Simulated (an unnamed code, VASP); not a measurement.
# BiAsS: VASP beside the unnamed code

```xyz
12
Lattice="4.6200 0.0000 0.0000 0.0000 6.3978 0.0000 0.0000 0.0000 11.1714" Properties=species:S:1:pos:R:3 pbc="T T T"
Bi    1.1763    6.2485    1.0109
Bi    1.1337    0.1493    6.5966
Bi    3.4437    3.0496    4.5747
Bi    3.4863    3.3482   10.1604
As    1.1279    3.7000    6.3594
As    1.1821    2.6978    0.7738
As    3.4921    0.5011   10.3976
As    3.4379    5.8967    4.8119
S     1.1400    3.6087    2.8415
S     1.1699    2.7891    8.4272
S     3.4799    0.4098    2.7442
S     3.4500    5.9880    8.3298
```

Change from the starting cell: the structure that the rattled cell fell into.

Alike in both runs: task single point; functional PBE; k mesh 4 × 4 × 2; occupations gaussian, width 0.1 eV; no spin polarisation.

|  | VASP | unnamed code |
| --- | --- | --- |
| version | VASP 6.6.1 | unnamed code |
| potentials or method | VASP PAW PBE potentials, release 64 (Bi_d, As, S), cutoff 500 eV | scalar-relativistic, plane waves, PAW |
| valence electrons in the cell | 104 | 144 |

```csv
,VASP,unnamed code,unnamed code less VASP
gap on the k mesh at the Fermi level (eV),none,none,-
pressure (GPa),0.2,0.2,0.00
"traceless stress, the component that is largest in VASP (GPa)",0.48,0.49,+0.006
rms of the force components (eV/Å),0.052,0.055,+0.0035
```

Atom by atom the forces differ by 0.005 eV/Å (rms over components). A gap of «none» marks a metal or a gap that the smearing closes. The functional is the same, so the differences come from potentials, cutoffs and numerics. VASP's potentials hold 104 valence electrons a cell and the unnamed code's 144, so a difference there can come from the potentials and not from the codes.

Neither program's run includes spin-orbit coupling.

Time and hardware:

- unnamed code: 11 s of wall time on 1 thread of an AMD EPYC 9R45 (Zen 5), started by `dft run input.yaml --threads 1 --pin off --max-ram 2560MiB --backend cpu --events-out ev --progress --plain --runs-dir out`.

Each time is that of a single run on a shared host, so it is rough. A time includes anything else that the run computed. The unnamed code was a development build. These times show the scale of the cost.
